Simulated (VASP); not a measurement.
YN:

```
CELL_PARAMETERS angstrom
0.00000 2.63372 2.63372
2.63372 0.00000 2.63372
2.63372 2.63372 0.00000
ATOMIC_POSITIONS crystal
Y 0.00000 0.00000 0.00000
N 0.25000 0.25000 0.25000
```

Base run:

* Program: VASP 6.6.1
* Functional: PBE
* Potentials or basis: VASP PAW PBE potentials, release 64 (Y_sv, N)
* Cutoff: 600 eV
* k mesh: 8 × 8 × 8
* Occupations: fermi-dirac, width 0.02 eV
* Spin: no spin polarisation

Its results: band gap on the k mesh 2.06 eV, indirect (least direct gap 2.21 eV); pressure 0.5 GPa.

Task: The run is repeated on the same cell with these changes: functional from PBE to r2SCAN; cutoff from 600 eV to 660 eV; occupations from fermi-dirac, width 0.02 eV to gaussian, width 0.01 eV. What comes out?

Result: Band gap on the k mesh 2.52 eV, indirect (least direct gap 2.58 eV); pressure 0.0 GPa.

Caveats: the PAW data sets were made with another functional, which shifts forces and pressure a little (some runs).

A k mesh can miss the band edges.

Wall time of the runs with 2 atoms in the input: PBE single point, 12 s; r2SCAN single point, 38 s. They ran on one MPI rank of Intel Xeon 6975P-C (Granite Rapids). The times give a sense of scale, and aren't a controlled comparison. The hosts were shared with other jobs, which can slow a run.
